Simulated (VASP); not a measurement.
Sr3Hf: relaxation of cell and atoms with PBE

The system is Sr3Hf.

```
Sr Hf
1.0
     0.00000    4.32269    4.32269
     4.32269    0.00000    4.32269
     4.32269    4.32269    0.00000
Sr Hf
3 1
Direct
  0.75000 0.75000 0.75000
  0.50000 0.50000 0.50000
  0.25000 0.25000 0.25000
  0.00000 0.00000 0.00000
```

| Quantity | Value |
| --- | --- |
| Program | VASP 6.6.1 |
| Task | relaxation of cell and atoms |
| Functional | PBE |
| Potentials or basis | VASP PAW PBE potentials, release 64 (Sr_sv, Hf_pv) |
| Cutoff | 600 eV |
| k mesh | 10 × 10 × 10 |
| Occupations | gaussian, width 0.1 eV |
| Spin | no spin polarisation |
| Dipole correction | no |
| Further INCAR settings | ALGO = Fast; EDIFF = 1e-06; IBRION = 2; EDIFFG = -0.01; NSW = 100; ISIF = 3 |

The pressure after relaxing is 0.0 GPa. The band gap on the k mesh is zero (bands 20 and 21 overlap by 0.29 eV).

Final structure:
```yaml
crystal:
  lattice:
    - [0.00000, 4.32269, 4.32269]
    - [4.32269, 0.00000, 4.32269]
    - [4.32269, 4.32269, 0.00000]
  atoms:
    - { symbol: Sr, position: [0.75000, 0.75000, 0.75000] }
    - { symbol: Sr, position: [0.50000, 0.50000, 0.50000] }
    - { symbol: Sr, position: [0.25000, 0.25000, 0.25000] }
    - { symbol: Hf, position: [0.00000, 0.00000, 0.00000] }
```

Levels at points of the mesh, in eV from the Fermi level:
```
           k point  band 17  band 18  band 19  band 20  band 21  band 22  band 23  band 24
(0.00, 0.00, 0.00)    -0.85    -0.85    -0.07    -0.07    -0.07     0.21     0.21     0.21
(0.50, 0.00, 0.00)    -2.20    -0.26    -0.26    -0.23    -0.03    -0.03     0.28     0.95
(0.50, 0.50, 0.00)    -1.78    -1.43    -1.33     0.22     0.35     0.35     0.54     0.54
```

Run time: 9.7 min on 1 thread of Intel(R) Xeon(R) Platinum 8488C (Sapphire Rapids), with other jobs on the host, peak memory 0.49 GiB.

Caveat: the relaxation stopped at its first step, so nothing moved; spin-orbit coupling is left out, which moves the levels of the heavy elements.
